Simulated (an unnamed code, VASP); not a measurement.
## Fe3Ge: VASP beside the unnamed code

INCAR

```
SYSTEM = Fe3Ge
ALGO = Normal
EDIFF = 1E-6
ENCUT = 520
GGA = PS
ISIF = 2
ISMEAR = -1
ISPIN = 2
LASPH = .True.
LCHARG = .False.
LMAXMIX = 4
LORBIT = 11
LREAL = .False.
LWAVE = .False.
MAGMOM = 0 3 3 3
NBANDS = 31
NELM = 150
PREC = Accurate
SIGMA = 0.05
```

Contents of KPOINTS:

```
k-points
0
Gamma
  8 8 8
  0 0 0
```

The input POSCAR:

```
Fe3Ge
1.0
    0.0000000000      2.9134264198      2.9134264198
    2.9134264198      0.0000000000      2.9134264198
    2.9134264198      2.9134264198      0.0000000000
Ge Fe
1 3
Direct
    0.0000000000      0.0000000000      0.0000000000
    0.7500000000      0.7500000000      0.7500000000
    0.2500000000      0.2500000000      0.2500000000
    0.5000000000      0.5000000000      0.5000000000
```

Contents of input.yaml:

```yaml
crystal:
  lattice:
    - [0.0, 2.9134264198, 2.9134264198]
    - [2.9134264198, 0.0, 2.9134264198]
    - [2.9134264198, 2.9134264198, 0.0]
  atoms:
    - { symbol: Ge, position: [0.0, 0.0, 0.0] }
    - { symbol: Fe, position: [0.75, 0.75, 0.75], spin: 3.0 }
    - { symbol: Fe, position: [0.25, 0.25, 0.25], spin: 3.0 }
    - { symbol: Fe, position: [0.5, 0.5, 0.5], spin: 3.0 }
kpoints:
  mp_grid: { grid: [8, 8, 8] }
scf:
  occupations: { method: fermi_dirac, width: 0.05 }
hamiltonian:
  xc: pbesol
  pseudopotentials: { kind: all_electron, lapw: { basis_error: 0.001 } }
magnetization:
  spin_polarized: true
output:
  forces: true
  stress: true
  eigenvalues: true
```

Change from the starting cell: volume scaled by 1.04.

Alike in both runs: task single point; functional PBEsol; k mesh 8 × 8 × 8; occupations fermi-dirac, width 0.05 eV; collinear spin.

|  | VASP | unnamed code |
| --- | --- | --- |
| version | VASP 6.6.1 | unnamed code |
| potentials or method | VASP PAW PBE potentials, release 64 (Ge_d, Fe), cutoff 520 eV | all-electron LAPW, scalar-relativistic |

The unnamed code gave:

| Quantity | Value |
| --- | --- |
| gap on the k mesh at the Fermi level (eV) | none |
| pressure (GPa) | -15.6 |
| net moment per atom (μB) | 1.53 |
| size of the moment on the site where the two differ most (μB) | 2.59 |

Task: What did VASP give for the same quantities?

Result: gap on the k mesh at the Fermi level (eV): none; pressure (GPa): -15.3; net moment per atom (μB): 1.53; size of the moment on the site where the two differ most (μB): 2.55.

VASP's potentials were made for PBE, not for PBEsol. Site moments also hang on the region over which each program counts them. A gap of «none» marks a metal or a gap that the smearing closes. The unnamed code ran all-electron here, and VASP with PAW potentials.

Cost of the runs:

|  | VASP | unnamed code |
| --- | --- | --- |
| wall time | not given | 18 s |
| run on | 1 core | 4 threads |
| processor | Intel Xeon Platinum 8488C (Sapphire Rapids) | Arm Neoverse V1 |
| launch command | `mpirun -np 1 vasp_std > vasp.out` | `dft run input.yaml --threads 4 --pin off --max-ram 12288MiB --backend cpu --events-out ev --progress --plain --runs-dir out` |

Each run was timed once on a host shared with other jobs, which can slow it. A time includes anything else that the run computed. The unnamed code was a development build. These times show the scale of the cost.
